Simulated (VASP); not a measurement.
Here is a VASP 6.6.1 calculation.

Contents of INCAR:

```
  PREC = Accurate
  ENCUT = 520
  EDIFF = 1E-6
  ISMEAR = -1
  SIGMA = 0.01
  LREAL = Auto
  LASPH = T
  NELM = 120
  ALGO = Normal
  ISIF = 2
  LWAVE = F
  LCHARG = T
  GGA = PE
  LELF = T
  LVHAR = T
  NBANDS = 120
  GGA_COMPAT = F
```

File KPOINTS:

```
Automatic mesh
0
Gamma
  1 1 1
```

File POSCAR:

```
ZrSi11O23
1.0
   -2.5104095100      4.3481568300      5.5092742100
    5.0208190300      0.0000000000      5.5092742100
    5.0208190300      8.6963136500      0.0000000000
Si O Zr
11 23 1
Direct
    0.3973497270      0.9423036863      0.0348744402
    0.9496223980      0.4123426656      0.2762794652
   -0.0033079617     -0.0108136806      0.2672120199
    0.5175538774      0.5142007210      0.0011500934
    0.1198092338      0.5499158260      0.4550093087
    0.5840143131      0.0870056542      0.2071728606
    0.3711610795      0.9542053338      0.5426323850
    0.9225291806      0.4207054666      0.7851820573
   -0.0244662497      0.0117164759      0.7622293028
    0.1208397389      0.5708736983      0.9341676475
    0.5612429622      0.0886034356      0.6977685977
    0.1112502384      0.4459398528      0.3383014498
    0.5447017878      0.9936696341      0.0975319239
    0.0642737916      0.7898151175      0.3891478171
    0.5625918089      0.3225719738      0.1350618930
    0.1698339675      0.0135253937      0.1169630392
    0.7312748406      0.5285101574      0.3433823143
    0.3593578445      0.3078351213      0.5664537794
    0.8026841879      0.9830060183      0.2304181227
    0.4462271184      0.7056291440      0.0647803805
    0.9516938177      0.1793651499      0.3282654170
    0.4255666731      0.0461731425      0.3655444699
    0.9950333572      0.4952977984      0.0999656805
    0.0947262410      0.4624611276      0.8278282888
    0.5441993427      0.9438826964      0.6136074578
    0.0476087542      0.8077095365      0.8778488194
    0.1457345138      0.0562265717      0.6125000423
    0.7114830238      0.5377150988      0.8662675398
    0.3509959173      0.5042759063      0.9343137831
    0.7856707362      1.0091290184      0.7178430624
    0.3670377226      0.7242172723      0.5856608472
    0.9198684954      0.1896404467      0.8396606669
    0.4154914103      0.0576333427      0.8629701605
    0.9487396316      0.5005857597      0.6076844171
    0.5050955571      0.4967266049      0.5121049542
```

Potentials or basis: VASP PAW PBE potentials, release 64 (Si, O, Zr_sv).

Run with:

```sh
$ cat potpaw_PBE.64/Si/POTCAR potpaw_PBE.64/O/POTCAR potpaw_PBE.64/Zr_sv/POTCAR > POTCAR
$ mpirun -np 1 vasp_gam > vasp.out
```

Problem. What does it give for the band gap on the k mesh?

Solution. 2.35 eV.

Problem. Estimate the pressure.

Solution. 1.0 GPa.

Stress tensor (GPa, compression positive):
```
 3.34  0.97  0.31
 0.97 -2.19  0.30
 0.31  0.30  1.74
```

Caveat: the k points lie up to 0.92 Å⁻¹ apart.

Run time: the PBE single point behind this (35 atoms in its input) took 2.6 min of wall time on one MPI rank of Intel Xeon 8481C. The host was shared, so the time is rough.
